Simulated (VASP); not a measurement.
# Sn3SeS2 (P-3m1) in VASP: notebook

The runs below take Sn3SeS2 through single point, with PBE.

Everything below comes from runs of VASP 6.6.1. Logs are shortened: lines on timing, memory, paths and dates and some standing lists are left out, and cuts for length are marked.

### Step 1. The cell of the first run

It takes space group P-3m1 (No. 164, trigonal). Conventional cell: a = 4.187 Å, b = 4.187 Å, c = 10.248 Å, α = 90.00°, β = 90.00°, γ = 120.00°. Within 3.9 Å of Sn (site symmetry 3m) lie 3 S at 2.93 Å and 3 Se at 3.01 Å. Sn (site symmetry -3m) has 6 S at 2.93 Å within 3.9 Å. Within 4.0 Å of Se (site symmetry -3m) lie 6 Sn at 3.01 Å. Within 3.9 Å of S (site symmetry 3m) lie 6 Sn at 2.93 Å.

### Step 2. Single point, PBE

Input file INCAR:

```
SYSTEM = Sn3SeS2
PREC = Accurate
ENCUT = 500
EDIFF = 1E-6
ISMEAR = 0
SIGMA = 0.1
LREAL = .False.
LASPH = .True.
NELM = 120
ALGO = Normal
ISIF = 2
LWAVE = .False.
LCHARG = .False.
GGA = PE
NBANDS = 72
GGA_COMPAT = .False.
```

Input file KPOINTS:

```
Automatic mesh
0
Gamma
  6 6 1
  0 0 0
```

Input file POSCAR:

```
Sn3SeS2
1.0
    4.1868804063      0.0000000000      0.0000000000
   -2.0934402032      3.6259447945      0.0000000000
    0.0000000000      0.0000000000     20.4964066000
Sn Se S
6 2 4
Direct
    0.6666666667      0.3333333333      0.4121435000
    0.6666666667      0.3333333333      0.9121435000
    0.0000000000      0.0000000000      0.2500000000
    0.0000000000      0.0000000000      0.7500000000
    0.3333333333      0.6666666667      0.0878565000
    0.3333333333      0.6666666667      0.5878565000
    0.0000000000      0.0000000000      0.0000000000
    0.0000000000      0.0000000000      0.5000000000
    0.3333333333      0.6666666667      0.3311095000
    0.3333333333      0.6666666667      0.8311095000
    0.6666666667      0.3333333333      0.1688905000
    0.6666666667      0.3333333333      0.6688905000
```

Potentials or basis: VASP PAW PBE potentials, release 64 (Sn_d, Se, S).

On the command line:

```console
> cat potpaw_PBE.64/Sn_d/POTCAR potpaw_PBE.64/Se/POTCAR potpaw_PBE.64/S/POTCAR > POTCAR
> mpirun -np 1 vasp_std > vasp.out
```

OUTCAR:

```text
SYSTEM = Sn3SeS2
   PREC = Accurate
   ENCUT = 500
   EDIFF = 1E-6
   ISMEAR = 0
   LREAL = .False.
   LASPH = .True.
   NELM = 120
   ISIF = 2
   GGA = PE

 ion  position               nearest neighbor table
   1  0.667  0.333  0.412-   9 2.93   9 2.93   9 2.93   8 3.01   8 3.01   8 3.01
   2  0.667  0.333  0.912-  10 2.93  10 2.93  10 2.93   7 3.01   7 3.01   7 3.01
   3  0.000  0.000  0.250-   9 2.93  11 2.93  11 2.93   9 2.93  11 2.93   9 2.93
   4  0.000  0.000  0.750-  10 2.93  12 2.93  12 2.93  10 2.93  12 2.93  10 2.93
   5  0.333  0.667  0.088-  11 2.93  11 2.93  11 2.93   7 3.01   7 3.01   7 3.01
   6  0.333  0.667  0.588-  12 2.93  12 2.93  12 2.93   8 3.01   8 3.01   8 3.01
   7  0.000  0.000  0.000-   2 3.01   5 3.01   2 3.01   5 3.01   2 3.01   5 3.01
   8  0.000  0.000  0.500-   1 3.01   6 3.01   1 3.01   6 3.01   1 3.01   6 3.01
   9  0.333  0.667  0.331-   1 2.93   1 2.93   1 2.93   3 2.93   3 2.93   3 2.93
  10  0.333  0.667  0.831-   2 2.93   2 2.93   2 2.93   4 2.93   4 2.93   4 2.93
  11  0.667  0.333  0.169-   5 2.93   5 2.93   5 2.93   3 2.93   3 2.93   3 2.93
  12  0.667  0.333  0.669-   6 2.93   6 2.93   6 2.93   4 2.93   4 2.93   4 2.93
[... 7 lines left out ...]
 A1 = (   4.1868804063,   0.0000000000,   0.0000000000)
 A2 = (  -2.0934402032,   3.6259447945,   0.0000000000)
 A3 = (   0.0000000000,   0.0000000000,  20.4964066000)

Analysis of symmetry for initial positions (statically):
=====================================================================
 Subroutine PRICEL returns following result:

  LATTYP: Found a hexagonal cell.
 ALAT       =     4.1868804063
 C/A-ratio  =     2.4476942987

  Lattice vectors:

 A1 = (   4.1868804063,   0.0000000000,   0.0000000000)
 A2 = (  -2.0934402032,   3.6259447945,   0.0000000000)
 A3 = (   0.0000000000,   0.0000000000,  10.2482033000)

   2 primitive cells build up your supercell.

 Routine SETGRP: Setting up the symmetry group for a
 hexagonal supercell.

 Subroutine GETGRP returns: Found 12 space group operations
 (whereof 12 operations were pure point group operations)
 out of a pool of 24 trial point group operations.

The static configuration has the point symmetry D_3d.

Analysis of symmetry for dynamics (positions and initial velocities):
=====================================================================
 Subroutine PRICEL returns following result:

  LATTYP: Found a hexagonal cell.
 ALAT       =     4.1868804063
 C/A-ratio  =     2.4476942987

  Lattice vectors:

 A1 = (   4.1868804063,   0.0000000000,   0.0000000000)
[... 114 lines left out ...]
   NUPDOWN=      -1.0000    fix difference up-down
   EMIN   =  10.00;   EMAX   =-10.00  energy-range for DOS
   EFERMI =   0.00;   METHOD = LEGACY
   ISMEAR =     0;   SIGMA  =   0.10  broadening in eV -4-tet -1-fermi 0-gaus
   EFERMI_NEDOS =   21; number of points for ismear=-14 and -15
   IALGO  =     38    algorithm
   IMIX   =      4    mixing-type and parameters
     AMIX     =   0.40;   BMIX     =  1.00
     AMIX_MAG =   1.60;   BMIX_MAG =  1.00
  volume/ion in A,a.u.               =      25.93       174.99
  Fermi-wavevector in a.u.,A,eV,Ry     =   1.191623  2.251840 19.319791  1.419965
  Thomas-Fermi vector in A             =   2.327680
   LORBIT       =      0    0 simple, 1 ext, 2 COOP (PROOUT), +10 PAW based schemes
   GGA     = PE    functional components
   LHFCALC =     F    Hartree Fock is set to
   AEXX    =    0.0000 exact exchange contribution
   IVDW    =     0    specifies the selected vdW correction
   LEPSILON=     F    determine dielectric tensor
   LRPA    =     F    only Hartree local field effects (RPA)
 non-spin polarized calculation
 Gauss-broadening in eV      SIGMA  =   0.10
  energy-cutoff  :      500.00
  volume of cell :      311.16
 maximum number of plane-waves:      7965
 NGX is ok and might be reduce to    32

 number of electron     120.0000011 magnetization

 Free energy of the ion-electron system (eV)
  ---------------------------------------------------
  ext. energy  EPLUGINS =         0.00000000
  ---------------------------------------------------
  free energy    TOTEN  =       -51.57205471 eV

  energy without entropy =      -51.57202966  energy(sigma->0) =      -51.57204218

 E-fermi :   6.2445     XC(G=0):  -9.6438

 val. band max:        5.9954651739   @ k =   0.0000   0.0000   0.0000
 cond. band min:       6.4919905568   @ k =   0.5000   0.0000   0.0000
 fundamental gap:      0.4965253829
 Fermi energy:         6.2445034388

 k-point     1 :       0.0000    0.0000    0.0000
  band No.  band energies     occupation
      1     -15.6858      2.00000
      2     -15.6858      2.00000
      3     -15.6822      2.00000
      4     -15.6822      2.00000
      5     -15.6821      2.00000
      6     -15.6821      2.00000
[... 514 lines left out ...]
     71       9.8116      0.00000
     72       9.8116      0.00000

------------------------ aborting loop because EDIFF is reached ----------------------------------------

  FORCE on cell =-STRESS in cart. coord.  units (eV):
  Direction    XX          YY          ZZ          XY          YZ          ZX
  --------------------------------------------------------------------------------------
  -------------------------------------------------------------------------------------
  Total       -0.7335192     -0.7335192     -0.6092609      0.0000000      0.0000000     -0.0000000
  in kB       -3.7768749     -3.7768749     -3.1370715      0.0000000      0.0000000     -0.0000000
  external PRESSURE =      -3.5636071 kB  Pullay stress =       0.0000000 kB

 VOLUME and BASIS-vectors are now :
 -----------------------------------------------------------------------------
  energy-cutoff  :      500.00
  volume of cell :      311.16
      direct lattice vectors                 reciprocal lattice vectors
     4.186880406  0.000000000  0.000000000     0.238841310  0.137895094  0.000000000
    -2.093440203  3.625944795  0.000000000     0.000000000  0.275790189  0.000000000
     0.000000000  0.000000000 20.496406600     0.000000000  0.000000000  0.048789040

 POSITION                                       TOTAL-FORCE (eV/Angst)
 -----------------------------------------------------------------------------------
      2.09344      1.20865      8.44746         0.000000     -0.000000      0.011988
      2.09344      1.20865     18.69566        -0.000000     -0.000000      0.011988
      0.00000      0.00000      5.12410        -0.000000      0.000000      0.000000
      0.00000      0.00000     15.37230        -0.000000      0.000000      0.000000
     -0.00000      2.41730      1.80074        -0.000000      0.000000     -0.011988
     -0.00000      2.41730     12.04895         0.000000     -0.000000     -0.011988
      0.00000      0.00000      0.00000        -0.000000      0.000000      0.000000
      0.00000      0.00000     10.24820        -0.000000      0.000000      0.000000
     -0.00000      2.41730      6.78655         0.000000      0.000000     -0.015840
     -0.00000      2.41730     17.03476         0.000000      0.000000     -0.015840
      2.09344      1.20865      3.46165        -0.000000      0.000000      0.015840
      2.09344      1.20865     13.70985        -0.000000      0.000000      0.015840
 -----------------------------------------------------------------------------------
    total drift:                               -0.000000      0.000000     -0.000000

  FREE ENERGIE OF THE ION-ELECTRON SYSTEM (eV)
  ---------------------------------------------------
  free  energy   TOTEN  =       -51.5720547094 eV

  energy  without entropy=      -51.5720296596  energy(sigma->0) =      -51.57204218
```

OSZICAR:

```text
N       E                     dE             d eps       ncg     rms          rms(c)
DAV:   1     0.142961123633E+04    0.14296E+04   -0.53166E+04  1096   0.214E+03
DAV:   2     0.226697894150E+03   -0.12029E+04   -0.11738E+04  1008   0.646E+02
DAV:   3    -0.273856914755E+02   -0.25408E+03   -0.24507E+03  1168   0.223E+02
DAV:   4    -0.522459285483E+02   -0.24860E+02   -0.24421E+02  1192   0.655E+01
DAV:   5    -0.533232550412E+02   -0.10773E+01   -0.10737E+01  1272   0.143E+01    0.128E+01
DAV:   6    -0.515250017691E+02    0.17983E+01   -0.47542E+00  1272   0.719E+00    0.794E+00
DAV:   7    -0.515961487831E+02   -0.71147E-01   -0.16747E+00  1376   0.344E+00    0.240E+00
DAV:   8    -0.515702578064E+02    0.25891E-01   -0.26465E-01  1240   0.210E+00    0.601E-01
DAV:   9    -0.515710342212E+02   -0.77641E-03   -0.28000E-02  1168   0.695E-01    0.179E-01
DAV:  10    -0.515717670306E+02   -0.73281E-03   -0.42416E-03  1384   0.234E-01    0.122E-01
DAV:  11    -0.515719464888E+02   -0.17946E-03   -0.37429E-04  1256   0.952E-02    0.508E-02
DAV:  12    -0.515720406391E+02   -0.94150E-04   -0.20453E-04  1208   0.582E-02    0.285E-02
DAV:  13    -0.515720528929E+02   -0.12254E-04   -0.24831E-05  1152   0.247E-02    0.868E-03
DAV:  14    -0.515720542736E+02   -0.13807E-05   -0.64479E-06  1016   0.835E-03    0.455E-03
DAV:  15    -0.515720547094E+02   -0.43587E-06   -0.19007E-06   792   0.532E-03
   1 F= -.51572055E+02 E0= -.51572042E+02  d E =-.250498E-04
```

Wall time 2.5 min (1 thread of Oxide Virtual Turin-like, shared host); peak memory 0.41 GiB.

Results:

- Free energy: -51.5721 eV
- Pressure: -0.4 GPa
- Largest force: 0.016 eV/Å
- Band gap on the k mesh: 0.50 eV

Forces in eV/Å, atoms in the order of the input:
```
Sn   0.000  0.000  0.012
Sn   0.000  0.000  0.012
Sn   0.000  0.000  0.000
Sn   0.000  0.000  0.000
Sn   0.000  0.000 -0.012
Sn   0.000  0.000 -0.012
Se   0.000  0.000  0.000
Se   0.000  0.000  0.000
S    0.000  0.000 -0.016
S    0.000  0.000 -0.016
S    0.000  0.000  0.016
S    0.000  0.000  0.016
```

Levels at points of the mesh, in eV from the valence-band top:
| k point | band 57 | band 58 | band 59 | band 60 | band 61 | band 62 | band 63 | band 64 |
| --- | --- | --- | --- | --- | --- | --- | --- | --- |
| (0.00, 0.00, 0.00) | -1.63 | -0.68 | -0.63 | 0.00 | 0.50 | 1.37 | 1.37 | 1.41 |
| (0.50, 0.00, 0.00) | -2.14 | -1.31 | -1.30 | 0.00 | 0.50 | 1.38 | 1.38 | 1.44 |

Caveat: semilocal functionals underestimate gaps, and a narrow one can read as zero; spin-orbit coupling is left out, which moves the levels of the heavy elements. A k mesh can miss the band edges.

### Step 3. Single point, PBE

Input file INCAR:

```
SYSTEM = Sn3SeS2
PREC = Accurate
ENCUT = 500
EDIFF = 1E-6
ISMEAR = 0
SIGMA = 0.01
LREAL = .FALSE.
LASPH = .TRUE.
NELM = 120
ALGO = Normal
ISIF = 2
LWAVE = .FALSE.
LCHARG = .TRUE.
GGA = PE
LELF = .TRUE.
LVHAR = .TRUE.
NBANDS = 39
GGA_COMPAT = .FALSE.
```

Input file KPOINTS:

```
Automatic mesh
0
G
  12 12 4
  0 0 0
```

Input file POSCAR:

```
Sn3SeS2
1.0
    4.1868804063      0.0000000000      0.0000000000
   -2.0934402032      3.6259447945      0.0000000000
    0.0000000000      0.0000000000     10.2482033000
Sn Se S
3 1 2
Direct
    0.6666666667      0.3333333333      0.8242870000
    0.0000000000      0.0000000000      0.5000000000
    0.3333333333      0.6666666667      0.1757130000
    0.0000000000      0.0000000000      0.0000000000
    0.3333333333      0.6666666667      0.6622190000
    0.6666666667      0.3333333333      0.3377810000
```

Potentials or basis: VASP PAW PBE potentials, release 64 (Sn_d, Se, S).

On the command line:

```console
> cat potpaw_PBE.64/Sn_d/POTCAR potpaw_PBE.64/Se/POTCAR potpaw_PBE.64/S/POTCAR > POTCAR
> mpirun -np 1 vasp_std > vasp.out
```

Run time: 8 min. Hardware: 1 thread of Oxide Virtual Turin-like, shared host; peak memory 0.46 GiB.

Results (log left out):

| Quantity | Value |
| --- | --- |
| Free energy | -25.7506 eV |
| Pressure | 0.0 GPa |
| Band gap on the k mesh | 0.42 eV (least direct gap 0.50 eV) |

Levels at points of the mesh, in eV from the valence-band top:
```
           k point  band 28  band 29  band 30  band 31  band 32  band 33
(0.00, 0.00, 0.00)    -1.92    -0.67    -0.63     1.41     1.48     1.86
(0.50, 0.00, 0.00)    -2.55    -1.31    -1.30     1.44     1.58     2.32
(0.00, 0.00, 0.50)    -1.66    -1.62     0.00     0.51     1.36     1.36
(0.50, 0.00, 0.50)    -2.17    -2.14     0.00     0.50     1.38     1.38
```

Caveat: semilocal functionals underestimate gaps, and a narrow one can read as zero; spin-orbit coupling is left out, which moves the levels of the heavy elements.
